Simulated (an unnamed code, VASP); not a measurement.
# One calculation of SiO2, two programs

Contents of INCAR:

```
SYSTEM = SiO2
PREC = Accurate
ENCUT = 520
EDIFF = 1E-7
ISMEAR = 0
SIGMA = 0.05
LREAL = .False.
LASPH = .True.
NELM = 100
ALGO = Normal
ISIF = 2
LWAVE = .False.
LCHARG = .True.
LELF = .True.
LVHAR = .True.
NBANDS = 25
```

KPOINTS

```
Automatic mesh
0
Gamma
  6 6 8
  0 0 0
```

Contents of POSCAR:

```
SiO2
1.0
    4.0554000000      0.0000000000      0.0000000000
    0.0000000000      4.0554000000      0.0000000000
    0.0000000000      0.0000000000      2.7252000000
Si O
2 4
Direct
    0.5000000000      0.5000000000      0.5000000000
    0.0000000000      0.0000000000      0.0000000000
    0.6944252994      0.6944252994      0.0000000000
    0.1944252994      0.8055747006      0.5000000000
    0.3055747006      0.3055747006      0.0000000000
    0.8055747006      0.1944252994      0.5000000000
```

Input for the unnamed code:

```yaml
crystal:
  lattice:
    - [4.0554, 0.0, 0.0]
    - [0.0, 4.0554, 0.0]
    - [0.0, 0.0, 2.7252]
  atoms:
    - { symbol: Si, position: [0.5, 0.5, 0.5] }
    - { symbol: Si, position: [0.0, 0.0, 0.0] }
    - { symbol: O, position: [0.6944252994, 0.6944252994, 0.0] }
    - { symbol: O, position: [0.1944252994, 0.8055747006, 0.5] }
    - { symbol: O, position: [0.3055747006, 0.3055747006, 0.0] }
    - { symbol: O, position: [0.8055747006, 0.1944252994, 0.5] }
basis:
  ecutwfc: 520.0
kpoints:
  mp_grid: { grid: [6, 6, 8] }
hamiltonian:
  xc: lda
  pseudopotentials: { kind: paw, paw: { folder: soft_1 } }
scf:
  occupations: { method: gaussian, width: 0.05 }
output:
  forces: true
  stress: true
  eigenvalues: true
  write_density: true
  write_potential: true
  elf: true
  volumetric_format: npy
```

Alike in both runs: task single point; functional LDA; k mesh 6 × 6 × 8; occupations gaussian, width 0.05 eV; no spin polarisation.

|  | VASP | unnamed code |
| --- | --- | --- |
| version | VASP 6.6.1 | unnamed code |
| potentials or method | VASP PAW LDA potentials, release 64 (Si, O), cutoff 520 eV | scalar-relativistic, plane waves, PAW |
| valence electrons in the cell | 32 | 32 |

```tsv
	VASP	unnamed code	unnamed code less VASP
gap on the k mesh at the Fermi level (eV)	5.84	5.89	+0.046
least direct gap on the mesh (eV)	5.84	5.89	+0.046
pressure (GPa)	8.2	7.1	-1.12
traceless stress, the component that is largest in VASP (GPa)	-13.86	-14.32	-0.455
rms of the force components (eV/Å)	0.179	0.173	-0.0064
```

LDA's correlation is that of Perdew and Zunger in VASP and of Perdew and Wang (1992) in the unnamed code. Atom by atom the forces differ by 0.006 eV/Å (rms over components).

How long it took:

- unnamed code: 6.4 s of wall time on 2 threads of an Arm Neoverse N1, started by `dft run input.yaml --threads 2 --pin off --max-ram 4096MiB --backend cpu --events-out ev --progress --plain --runs-dir out`.

Each time is that of a single run on a shared host, so it is rough. A time includes anything else that the run computed. The unnamed code was a development build. These times show the scale of the cost.
